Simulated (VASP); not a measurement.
Here is a VASP 6.6.1 calculation.

The input INCAR:

```
ALGO = Normal
EDIFF = 1E-6
ENCUT = 600
GGA = PE
GGA_COMPAT = F
ISIF = 2
ISMEAR = -1
LASPH = T
LCHARG = T
LELF = T
LREAL = F
LVHAR = T
LWAVE = F
NBANDS = 8
NELM = 120
PREC = Accurate
SIGMA = 0.01
```

Contents of KPOINTS:

```
k-points
0
Gamma
  16 16 16
```

The input POSCAR:

```
C
1.0
   -1.1840705551      1.1840705551      1.1840705551
    1.1840705551     -1.1840705551      1.1840705551
    1.1840705551      1.1840705551     -1.1840705551
C
1
Direct
    0.0000000000      0.0000000000      0.0000000000
```

Potentials or basis: VASP PAW PBE potentials, release 64 (C).

Command:

```console
$ cat potpaw_PBE.64/C/POTCAR > POTCAR
$ mpirun -np 1 vasp_std > vasp.out
```

(1) Estimate the pressure.

(2) What does it give for the band gap on the k mesh?

Results:

(1) -0.3 GPa.

(2) zero (band 2 reaches 17.71 eV, above the bottom of band 3 at 3.66 eV).

Timing: the PBE single point behind this took 4.9 s on one MPI rank of AMD EPYC 7R43 (Zen 3). The host was shared with other jobs, which can slow a run.
